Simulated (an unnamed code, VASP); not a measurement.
Ca2C in VASP and in the unnamed code

Contents of POSCAR:

```
Ca2C
1.0
    0.0000000000      3.1285803966      3.1285803966
    3.1285803966      0.0000000000      3.1285803966
    3.1285803966      3.1285803966      0.0000000000
C Ca
1 2
Direct
    0.0000000000      0.0000000000      0.0000000000
    0.2500000000      0.2500000000      0.2500000000
    0.7500000000      0.7500000000      0.7500000000
```

The input INCAR.step1:

```
SYSTEM = Ca2C
ALGO = Normal
EDIFF = 1E-4
ENCUT = 520
GGA = PE
ISMEAR = 0
LASPH = .True.
LCHARG = .False.
LREAL = .False.
LWAVE = .True.
NBANDS = 19
NELM = 80
PREC = Accurate
SIGMA = 0.01
```

Contents of INCAR.step2:

```
SYSTEM = Ca2C
ALGO = Normal
EDIFF = 1E-6
ENCUT = 520
ISIF = 2
ISMEAR = 0
ISTART = 1
LASPH = .True.
LCHARG = .False.
LMIXTAU = .True.
LREAL = .False.
LWAVE = .False.
METAGGA = R2SCAN
NBANDS = 19
NELM = 80
PREC = Accurate
SIGMA = 0.01
```

The input KPOINTS:

```
k-points
0
Gamma
  8 8 8
  0 0 0
```

Input for the unnamed code:

```yaml
crystal:
  lattice:
    - [0.0, 3.1285803966, 3.1285803966]
    - [3.1285803966, 0.0, 3.1285803966]
    - [3.1285803966, 3.1285803966, 0.0]
  atoms:
    - { symbol: C, position: [0.0, 0.0, 0.0] }
    - { symbol: Ca, position: [0.25, 0.25, 0.25] }
    - { symbol: Ca, position: [0.75, 0.75, 0.75] }
kpoints:
  mp_grid: { grid: [8, 8, 8] }
  band_path:
    path:
      - [0.0, 0.0, 0.0]
      - [0.5, 0.0, 0.5]
      - [0.625, 0.25, 0.625]
      - [0.375, 0.375, 0.75]
      - [0.5, 0.5, 0.5]
      - [0.5, 0.25, 0.75]
      - [0.0, 0.5, 0.5]
    npoints: 1
hamiltonian:
  xc: r2scan
scf:
  occupations: { method: fixed }
  n_extra_bands: 4
output:
  forces: true
  stress: true
  eigenvalues: true
  write_density: true
  write_potential: true
  elf: true
  volumetric_format: npy
```

Alike in both runs: task single point; functional r2SCAN; k mesh 8 × 8 × 8; no spin polarisation.

|  | VASP | unnamed code |
| --- | --- | --- |
| version | VASP 6.6.1 | unnamed code |
| potentials or method | VASP PAW PBE potentials, release 64 (C, Ca_sv) | plane waves, PAW |
| plane-wave cutoff (eV) | 520 | 500 |
| occupations | gaussian, width 0.01 eV | fixed |
| valence electrons in the cell | 24 | 24 |

The unnamed code gave:

```
gap on the k mesh at the Fermi level (eV) : 0.41
pressure (GPa)                            : 0.0
```

Q: Estimate VASP's values.

A: gap on the k mesh at the Fermi level (eV): 0.40; pressure (GPa): 0.4.

VASP's potentials were made for PBE, not for r2SCAN.

Time and hardware:

- unnamed code: 3.9 s of wall time on 2 threads of an Arm Neoverse V1, started by `dft run input.yaml --threads 2 --pin off --max-ram 2211MiB --backend cpu --events-out ev --progress --plain --runs-dir out`.

Each time is that of a single run on a shared host, so it is rough. A time includes anything else that the run computed. The unnamed code was a development build.
